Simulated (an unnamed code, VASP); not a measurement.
# One calculation of ZnS, two programs

The input INCAR:

```
PREC = Accurate
ENCUT = 500
EDIFF = 1E-6
ISMEAR = 0
SIGMA = 0.02
LREAL = F
LASPH = T
NELM = 120
ALGO = Normal
ISIF = 2
LWAVE = F
LCHARG = F
NBANDS = 16
GGA_COMPAT = F
```

Contents of KPOINTS:

```
regular mesh
0
Gamma
  10 10 10
```

The input POSCAR:

```
ZnS
1.0
    0.0000000000      2.6483452481      2.6483452481
    2.6483452481      0.0000000000      2.6483452481
    2.6483452481      2.6483452481      0.0000000000
Zn S
1 1
Direct
    0.0000000000      0.0000000000      0.0000000000
    0.2500000000      0.2500000000      0.2500000000
```

Input for the unnamed code:

```yaml
crystal:
  lattice:
    - [0.0, 2.6483452481, 2.6483452481]
    - [2.6483452481, 0.0, 2.6483452481]
    - [2.6483452481, 2.6483452481, 0.0]
  atoms:
    - { symbol: Zn, position: [0.0, 0.0, 0.0] }
    - { symbol: S, position: [0.25, 0.25, 0.25] }
basis:
  ecutwfc: 420
kpoints:
  mp_grid: { grid: [10, 10, 10] }
  band_path:
    path:
      - [[0.0, 0.0, 0.0], [-0.5, -0.5, 0.0], [-0.375, -0.375, 0.25]]
      - [[-0.375, 0.0, 0.375], [0.0, 0.0, 0.0], [0.0, 0.0, 0.5], [-0.5, -0.25, 0.25], [-0.5, -0.5, 0.0]]
    npoints: 10
hamiltonian:
  xc: lda
  pseudopotentials: { kind: paw, paw: { folder: soft_1 } }
scf:
  occupations: { method: gaussian, width: 0.02 }
  n_extra_bands: 7
output:
  forces: true
  stress: true
  eigenvalues: true
```

Alike in both runs: task single point; functional LDA; k mesh 10 × 10 × 10; occupations gaussian, width 0.02 eV; no spin polarisation.

|  | VASP | unnamed code |
| --- | --- | --- |
| version | VASP 6.6.1 | unnamed code |
| potentials or method | VASP PAW LDA potentials, release 64 (Zn, S), cutoff 500 eV | scalar-relativistic, plane waves, PAW |
| valence electrons in the cell | 18 | 18 |

The unnamed code gave:

* gap on the k mesh at the Fermi level (eV): 2.12
* least direct gap on the mesh (eV): 2.12
* pressure (GPa): 0.0

Problem. Estimate VASP's values.

Solution. gap on the k mesh at the Fermi level (eV): 2.16; least direct gap on the mesh (eV): 2.16; pressure (GPa): 0.2.

LDA's correlation is that of Perdew and Zunger in VASP and of Perdew and Wang (1992) in the unnamed code.

Run times:

- unnamed code: 0.78 s of wall time on 4 threads of an Intel Xeon 6975P-C (Granite Rapids), started by `dft run input.yaml --threads 4 --pin off --max-ram 10240MiB --backend cpu --events-out ev --progress --plain --runs-dir out`.

Each time is that of a single run on a shared host, so it is rough. A time includes anything else that the run computed. The unnamed code was a development build. These times show the scale of the cost.
